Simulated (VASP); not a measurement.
Crystal: MnO2.

```
CELL_PARAMETERS angstrom
4.39830 0.00000 0.00000
0.00000 4.39830 0.00000
0.00000 0.00000 2.87300
ATOMIC_POSITIONS crystal
Mn 0.00000 0.00000 0.00000
Mn 0.50000 0.50000 0.50000
O 0.30515 0.30515 0.00000
O 0.19485 0.80515 0.50000
O 0.69485 0.69485 0.00000
O 0.80515 0.19485 0.50000
```

Base run:

```yaml
Program: VASP 6.6.1
Functional: PBE
Potentials_or_basis: VASP PAW PBE potentials, release 64 (Mn_pv, O)
Cutoff: 520 eV
k_mesh: 5 × 5 × 7
Occupations: fermi-dirac, width 0.02 eV
Spin: no spin polarisation
```

Its results: band gap on the k mesh zero (band 25 reaches 5.54 eV, above the bottom of band 26 at 4.80 eV); pressure -5.4 GPa; largest force 0.339 eV/Å.

Problem. The run is repeated on the same cell with these changes: occupations from fermi-dirac, width 0.02 eV to gaussian, width 0.3 eV. What comes out?

Solution. Band gap on the k mesh zero (band 25 reaches 5.54 eV, above the bottom of band 26 at 4.79 eV); pressure -4.7 GPa; largest force 0.282 eV/Å.

Caveats: the run has no spin polarisation; semilocal functionals often make such compounds metallic where correlation or magnetic order opens a gap, which also shifts bond lengths.

Cost: of two timed runs behind this (PBE single point; inputs of 6 atoms), the shorter took 35 s of wall time and the longer 37 s, on one MPI rank of Intel Xeon 6975P-C. Launch command: `mpirun -np 1 vasp_std > vasp.out`. The hosts were shared, so the times are rough.
